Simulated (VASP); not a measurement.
# CsCa4Cl: single point with PBE

The system is CsCa4Cl.

```
CELL_PARAMETERS angstrom
0.00000 4.84485 4.84485
4.84485 0.00000 4.84485
4.84485 4.84485 0.00000
ATOMIC_POSITIONS crystal
Cs 0.50000 0.50000 0.50000
Cl 0.00000 0.00000 0.00000
Ca 0.12700 0.12700 0.12700
Ca 0.61900 0.12700 0.12700
Ca 0.12700 0.12700 0.61900
Ca 0.12700 0.61900 0.12700
```

```json
{"Program": "VASP 6.6.1", "Task": "single point", "Functional": "PBE", "Potentials or basis": "VASP PAW PBE potentials, release 64 (Cs_sv, Cl, Ca_sv)", "Cutoff": "520 eV", "k mesh": "6 × 6 × 6", "Occupations": "fermi-dirac, width 0.1 eV", "Spin": "no spin polarisation", "Dipole correction": "no", "k mesh for the DOS": "9 × 9 × 9", "Occupations for the DOS": "tetrahedron", "Further INCAR settings": "ALGO = Normal; EDIFF = 1e-06; NBANDS = 37"}
```

```
Valence electrons inside the program's atomic spheres : Cs 6.57; Cl 5.48; Ca 8.36
```

Levels at points of the mesh, in eV from the Fermi level:
| k point | band 25 | band 26 | band 27 | band 28 | band 29 | band 30 | band 31 | band 32 |
| --- | --- | --- | --- | --- | --- | --- | --- | --- |
| (0.00, 0.00, 0.00) | -2.93 | 0.03 | 0.03 | 0.03 | 0.05 | 0.12 | 0.12 | 0.82 |

Run time: 4.2 min on 1 thread of AMD EPYC 9R45 96-Core Processor (Zen 5), with other jobs on the host, peak memory 0.5 GiB.

Caveat: spin-orbit coupling is left out, which moves the levels of the heavy elements.
